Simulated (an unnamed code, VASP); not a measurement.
## Two plane-wave programs on FeO

File INCAR:

```
SYSTEM = FeO
ALGO = Normal ; EDIFF = 1E-6
ENCUT = 700 ; GGA = PE
GGA_COMPAT = .FALSE. ; ISIF = 2
ISMEAR = -1 ; ISPIN = 2
LASPH = .TRUE. ; LCHARG = .FALSE.
LMAXMIX = 4 ; LORBIT = 11
LREAL = .FALSE. ; LWAVE = .FALSE.
MAGMOM = 0 0 ; NBANDS = 22
NELM = 200 ; NUPDOWN = 0.0
PREC = Accurate ; SIGMA = 0.05
```

KPOINTS

```
k-points
0
G
  9 9 9
  0 0 0
```

POSCAR

```
FeO
1.0
    1.5176821100      0.8762341800      2.5157945800
   -1.5176821100      0.8762341800      2.5157945800
    0.0000000000     -1.7524683500      2.5157945800
Fe O
1 1
Direct
    0.0000000000      0.0000000000      0.0000000000
    0.5000000000      0.5000000000      0.5000000000
```

Contents of input.yaml:

```yaml
crystal:
  lattice:
    - [1.51768211, 0.87623418, 2.51579458]
    - [-1.51768211, 0.87623418, 2.51579458]
    - [0.0, -1.75246835, 2.51579458]
  atoms:
    - { symbol: Fe, position: [0.0, 0.0, 0.0] }
    - { symbol: O, position: [0.5, 0.5, 0.5] }
hamiltonian:
  xc: pbe
  pseudopotentials: { kind: paw }
magnetization:
  spin_polarized: true
  initial_magnetization: 0.0
  spin_locking: { lock_magnetization: hard }
kpoints:
  mp_grid: { grid: [9, 9, 9] }
scf:
  occupations: { method: fermi_dirac, width: 0.05 }
  lower_state_search: "off"
output:
  forces: true
  stress: true
  eigenvalues: true
```

Alike in both runs: task single point; functional PBE; k mesh 9 × 9 × 9; occupations fermi-dirac, width 0.05 eV; collinear spin; fixed moment 0 μB.

|  | VASP | unnamed code |
| --- | --- | --- |
| version | VASP 6.6.1 | unnamed code |
| potentials or method | VASP PAW PBE potentials, release 64 (Fe_sv, O) | unnamed-code PAW |
| plane-wave cutoff (eV) | 700 | 420 |
| valence electrons in the cell | 22 | 22 |

|  | VASP | unnamed code | unnamed code less VASP |
| --- | --- | --- | --- |
| pressure (GPa) | -27.1 | -26.0 | +1.09 |
| traceless stress, the component that is largest in VASP (GPa) | 0.12 | 0.11 | -0.003 |

Cost of the runs:

|  | VASP | unnamed code |
| --- | --- | --- |
| wall time | not given | 1.1 s |
| run on | 1 core | 2 threads |
| processor | AMD EPYC 9R45 (Zen 5) | Arm Neoverse V2 |
| launch command | `mpirun -np 1 vasp_std > vasp.out` | `dft run input.yaml --threads 2 --pin off --max-ram 5632MiB --backend cpu --events-out ev --progress --plain --runs-dir out` |

Each time is that of a single run on a host shared with other jobs, which can slow it. A run may also have computed things that aren't shown. The unnamed code was a development build.
